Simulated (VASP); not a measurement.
A run of VASP 6.6.1:

INCAR

```
SYSTEM = CdS
ALGO = Normal
EDIFF = 1E-8
ENCUT = 600
GGA = PS
IBRION = 6
ISIF = 3
ISMEAR = 0
LASPH = .True.
LCHARG = .True.
LREAL = .False.
LWAVE = .False.
NELM = 100
NFREE = 2
NSW = 1
POTIM = 0.015
PREC = Accurate
SIGMA = 0.01
```

The input KPOINTS:

```
k-points
0
Gamma
  10 10 10
  0 0 0
```

File POSCAR:

```
CdS
1.0
    0.0000000000      2.9121634773      2.9121634773
    2.9121634773      0.0000000000      2.9121634773
    2.9121634773      2.9121634773      0.0000000000
Cd S
1 1
Direct
    0.0000000000      0.0000000000      0.0000000000
    0.7500000000      0.7500000000      0.7500000000
```

Potentials or basis: VASP PAW PBE potentials, release 64 (Cd, S).

The run is started by

```sh
$ cat potpaw_PBE.64/Cd/POTCAR potpaw_PBE.64/S/POTCAR > POTCAR
$ mpirun -np 1 vasp_std > vasp.out
```

Hardware: 1 thread of Intel(R) Xeon(R) 6975P-C (Granite Rapids), with other jobs on the host.

Q: How long does it take, and how much memory?

A: Run time: 11 min on 1 thread of Intel(R) Xeon(R) 6975P-C (Granite Rapids) (shared host), peak memory 0.51 GiB. Counts: scf iterations 184, k points 47.
